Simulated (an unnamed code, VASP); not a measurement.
**Two plane-wave programs on Zn3GeO**

```
CELL_PARAMETERS angstrom
4.28129 0.00000 0.00000
0.00000 4.28129 0.00000
0.00000 0.00000 4.28129
ATOMIC_POSITIONS crystal
Zn 0.50000 0.50000 0.00000
Zn 0.50000 0.00000 0.50000
Zn 0.00000 0.50000 0.50000
Ge 0.00000 0.00000 0.00000
O 0.50000 0.50000 0.50000
```

Change from the starting cell: species swapped into the Sm3AlN type (Pm-3m, No. 221).

Alike in both runs: task single point; functional PBE; k mesh 4 × 4 × 4; occupations gaussian, width 0.1 eV; no spin polarisation.

|  | VASP | unnamed code |
| --- | --- | --- |
| version | VASP 6.6.1 | unnamed code |
| potentials or method | VASP PAW PBE potentials, release 64 (Zn, Ge_d, O) | scalar-relativistic, plane waves, PAW |
| plane-wave cutoff (eV) | 520 | 420 |
| valence electrons in the cell | 56 | 56 |

The unnamed code gave:

- gap on the k mesh at the Fermi level (eV): none
- pressure (GPa): -2.6

Estimate VASP's values.

gap on the k mesh at the Fermi level (eV): none; pressure (GPa): -2.3.

A gap of «none» marks a metal or a gap that the smearing closes.

The k mesh is coarse, so the values compare programs but aren't converged.

Run times:

|  | VASP | unnamed code |
| --- | --- | --- |
| wall time | not given | 4 s |
| run on | 1 core | 1 thread |
| processor | Intel Xeon 8259CL | Arm Neoverse N1 |
| launch command | `mpirun -np 1 vasp_std > vasp.out` | `dft run input.yaml --threads 1 --pin off --max-ram 2560MiB --backend cpu --events-out ev --progress --plain --runs-dir out` |

Each run was timed once on a host shared with other jobs, which can slow it. A time includes anything else that the run computed. The unnamed code was a development build.
